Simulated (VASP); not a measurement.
Wanted: the native input for a VASP 6.6.1 run.

* Task: single point
* Functional: r2SCAN
* Potentials or basis: VASP PAW PBE potentials, release 64 (Si, O)
* Cutoff: 520 eV
* k mesh: 4 × 2 × 2
* Occupations: fermi-dirac, width 0.112 eV
* Spin: no spin polarisation
* Dipole correction: no
* Further INCAR settings: LREAL = Auto; ALGO = Normal; EDIFF = 1e-06; NBANDS = 82

Crystal: SiO2.

```
Si O
1.0
     4.18519    0.00000    0.00000
     0.00000    8.37038    0.00000
     0.00000    0.00000    5.33768
Si O
8 16
Direct
  0.00499 0.99710 0.99032
  0.49628 0.24879 0.25070
  0.01239 0.00607 0.48876
  0.49580 0.25415 0.74632
  0.99802 0.49993 0.01312
  0.50017 0.75676 0.26128
  0.99434 0.49606 0.50615
  0.49832 0.74820 0.74936
  0.30773 0.14725 0.98681
  0.18764 0.39945 0.26862
  0.66210 0.34934 0.01025
  0.80725 0.09989 0.23379
  0.33749 0.15188 0.48252
  0.19149 0.39718 0.77172
  0.68908 0.35263 0.51510
  0.81157 0.09885 0.72363
  0.32153 0.64731 0.01542
  0.16882 0.89549 0.24056
  0.68395 0.85235 0.98846
  0.83065 0.59677 0.25959
  0.31562 0.65136 0.51012
  0.17662 0.89971 0.73729
  0.68186 0.84955 0.49346
  0.82608 0.59859 0.75207
```

One way to write it, as run:

POSCAR

```
SiO2
1.0
    4.1851894793      0.0000000000      0.0000000000
    0.0000000000      8.3703789585      0.0000000000
    0.0000000000      0.0000000000      5.3376791313
Si O
8 16
Direct
    0.0049918887     -0.0029015413     -0.0096849209
    0.4962759775      0.2487945899      0.2507022185
    0.0123862970      0.0060690203      0.4887607396
    0.4957983409      0.2541513366      0.7463238052
   -0.0019839006      0.4999329207      0.0131242434
    0.5001656461      0.7567591660      0.2612839711
   -0.0056604367      0.4960596194      0.5061503199
    0.4983172232      0.7481995775      0.7493556472
    0.3077308701      0.1472463799     -0.0131883162
    0.1876366659      0.3994502539      0.2686218045
    0.6620983384      0.3493353186      0.0102520213
    0.8072509063      0.0998871143      0.2337933715
    0.3374889015      0.1518763973      0.4825231972
    0.1914890602      0.3971814199      0.7717234211
    0.6890834965      0.3526318240      0.5151014013
    0.8115728133      0.0988514384      0.7236300469
    0.3215345462      0.6473084465      0.0154207471
    0.1688227029      0.8954929086      0.2405626057
    0.6839451390      0.8523458777     -0.0115426571
    0.8306546256      0.5967747727      0.2595942854
    0.3156225080      0.6513589202      0.5101224583
    0.1766223498      0.8997119530      0.7372923518
    0.6818573004      0.8495544868      0.4934624085
    0.8260796834      0.5985909389      0.7520704975
```

INCAR.step1

```
SYSTEM = SiO2
PREC     = Accurate       ! precision mode
ENCUT    = 520            ! plane-wave cutoff, eV
ISMEAR   = -1             ! smearing method
SIGMA    = 0.112          ! smearing width, eV
LREAL    = Auto         
LASPH    = .TRUE.         ! aspherical terms in the spheres
NELM     = 100            ! most SCF steps
NBANDS   = 82             ! bands
GGA      = PE             ! functional
ALGO     = Normal         ! electronic algorithm
EDIFF    = 1E-4           ! SCF threshold, eV
LWAVE    = .TRUE.         ! write WAVECAR
LCHARG   = .FALSE.        ! write CHGCAR
```

INCAR.step2

```
SYSTEM = SiO2
PREC     = Accurate       ! precision mode
ENCUT    = 520            ! plane-wave cutoff, eV
EDIFF    = 1E-6           ! SCF threshold, eV
ISMEAR   = -1             ! smearing method
SIGMA    = 0.112          ! smearing width, eV
LREAL    = Auto         
LASPH    = .TRUE.         ! aspherical terms in the spheres
NELM     = 100            ! most SCF steps
ALGO     = Normal         ! electronic algorithm
ISIF     = 2              ! what is computed and relaxed
LWAVE    = .FALSE.        ! write WAVECAR
LCHARG   = .TRUE.         ! write CHGCAR
METAGGA  = R2SCAN         ! meta-GGA
LMIXTAU  = .TRUE.       
LELF     = .TRUE.         ! ELF
LVHAR    = .TRUE.       
NBANDS   = 82             ! bands
ISTART   = 1
```

KPOINTS

```
regular mesh
0
G
  4 2 2
  0 0 0
```

Potentials or basis: VASP PAW PBE potentials, release 64 (Si, O).

Launch:

```bash
$ cat potpaw_PBE.64/Si/POTCAR potpaw_PBE.64/O/POTCAR > POTCAR
$ cp INCAR.step1 INCAR
$ mpirun -np 1 vasp_std > vasp.out
$ cp INCAR.step2 INCAR
$ mpirun -np 1 vasp_std > vasp.out
```

Results of the run:

```
Pressure               : 4.7 GPa
Largest force          : 4.113 eV/Å
Band gap on the k mesh : 6.53 eV
```

Caveat: the k points lie up to 0.59 Å⁻¹ apart; the PAW data sets were made with another functional, which shifts forces and pressure a little.

Run time: 17 min on 1 thread of Intel Xeon 8259CL, with other jobs on the host, peak memory 0.34 GiB.
